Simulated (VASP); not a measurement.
A run of VASP 6.6.1:

File INCAR:

```
SYSTEM = Pd
  PREC = Accurate
  ENCUT = 500
  EDIFF = 1E-6
  ISMEAR = 0
  SIGMA = 0.1
  LREAL = .FALSE.
  LASPH = .TRUE.
  NELM = 120
  ALGO = Normal
  ISIF = 2
  LWAVE = .FALSE.
  LCHARG = .FALSE.
  GGA = PS
  NBANDS = 11
  GGA_COMPAT = .FALSE.
```

File KPOINTS:

```
Automatic mesh
0
G
  8 8 8
  0 0 0
```

Contents of POSCAR:

```
Pd
1.0
   -1.5431889841      1.5431889841      1.5431889841
    1.5431889841     -1.5431889841      1.5431889841
    1.5431889841      1.5431889841     -1.5431889841
Pd
1
Direct
    0.0000000000      0.0000000000      0.0000000000
```

Potentials or basis: VASP PAW PBE potentials, release 64 (Pd).

The run is started by

```bash
$ cat potpaw_PBE.64/Pd/POTCAR > POTCAR
$ mpirun -np 1 vasp_std > vasp.out
```

Hardware: 1 thread of Intel Xeon 8481C (shared host).

**Question.** How long does it take, and how much memory?

**Answer.** Wall time 5.6 s on 1 thread of Intel Xeon 8481C (shared host), peak memory 0.12 GiB. Counts: scf iterations 11, k points 29.
